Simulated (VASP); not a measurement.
Write the native input for VASP 6.6.1 that does the following.

```yaml
Task: molecular dynamics
Functional: PBE
Potentials_or_basis: VASP PAW PBE potentials, release 64 (Cl, Zn)
Cutoff: 350 eV
k_mesh: 3 × 4 × 3
Occupations: fermi-dirac, width 0.05 eV
Spin: no spin polarisation
Dipole_correction: no
Further_INCAR_settings: PREC = Normal; ALGO = Normal; EDIFF = 1e-05; ISYM = 0; MAXMIX = 40; IBRION = 0; POTIM = 1.0; NSW = 40
```

The structure of ZnCl lies in POSCAR:

```
ZnCl
1.0
    3.4165040000     -0.0229210000     -3.3972940000
   -0.0119810000      3.4194750000      0.0109390000
    3.3895100000     -0.0010420000      3.3703000000
Cl Zn
2 2
Direct
    0.9829960000      0.9823380000      0.0069080000
    0.0065470000      0.4920430000      0.4894600000
    0.4970230000      0.9862890000      0.5152320000
    0.5153330000      0.5086570000      0.9961970000
```

One way to write it, as run:

INCAR

```
SYSTEM = ZnCl
PREC = Normal ; ENCUT = 350
EDIFF = 1E-5 ; ISMEAR = -1
SIGMA = 0.05 ; LREAL = .FALSE.
LASPH = .TRUE. ; NELM = 120
ALGO = Normal ; ISIF = 2
LWAVE = .FALSE. ; LCHARG = .TRUE.
GGA = PE ; IBRION = 0
NSW = 40 ; POTIM = 1.0
TEBEG = 100.0 ; TEEND = 100.0
ISYM = 0 ; NELMIN = 4
RANDOM_SEED = 517188 0 0 ; MDALGO = 1
ANDERSEN_PROB = 0.0 ; GGA_COMPAT = .FALSE.
MAXMIX = 40
```

KPOINTS

```
Automatic mesh
0
G
  3 4 3
  0 0 0
```

Potentials or basis: VASP PAW PBE potentials, release 64 (Cl, Zn).

Command:

```sh
$ cat potpaw_PBE.64/Cl/POTCAR potpaw_PBE.64/Zn/POTCAR > POTCAR
$ mpirun -np 1 vasp_std > vasp.out
```

Wall time 2.5 min on 1 thread of AMD EPYC (Zen 3), with other jobs on the host, peak memory 0.13 GiB.
